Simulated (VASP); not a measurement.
AlRu:

```
Al Ru
1.0
     2.99160    0.00000    0.00000
     0.00000    2.99160    0.00000
     0.00000    0.00000    2.99160
Al Ru
1 1
Cartesian
  0.0000 0.0000 0.0000
  1.4958 1.4958 1.4958
```

| Quantity | Value |
| --- | --- |
| Program | VASP 6.6.1 |
| Task | relaxation of cell and atoms |
| Functional | LDA |
| Potentials or basis | VASP PAW LDA potentials, release 64 (Al, Ru_pv) |
| Cutoff | 500 eV |
| k mesh | 6 × 6 × 6 |
| Occupations | gaussian, width 0.1 eV |
| Spin | no spin polarisation |

At the start: pressure -7.7 GPa; volume 13.39 Å³/atom.

How do energy, volume and symmetry change on relaxing?

Over 3 steps the energy falls by 11.7 meV/atom and the volume is 12.92 Å³/atom (-3.5 %); space group Pm-3m (No. 221, to 0.1 Å) before and after.

The path:
| step | energy change (eV) | largest force (eV/Å) | pressure (GPa) | volume (Å³) |
| --- | --- | --- | --- | --- |
| 1 | 0.0000 | 0.0000 | -7.68 | 26.77 |
| 2 | 0.0440 | 0.0000 | 15.49 | 24.36 |
| 3 | -0.0234 | 0.0000 | -0.14 | 25.85 |

Final structure:
```
Al Ru
1.0
     2.95668    0.00000    0.00000
     0.00000    2.95668    0.00000
     0.00000    0.00000    2.95668
Al Ru
1 1
Direct
  0.00000 0.00000 0.00000
  0.50000 0.50000 0.50000
```

Run time: the LDA cell relaxation behind this (2 atoms in its input) took 15 s (wall time) on one MPI rank of AMD EPYC (Zen 4). Command: `mpirun -np 1 vasp_std > vasp.out`. The host was shared, so the time is rough.
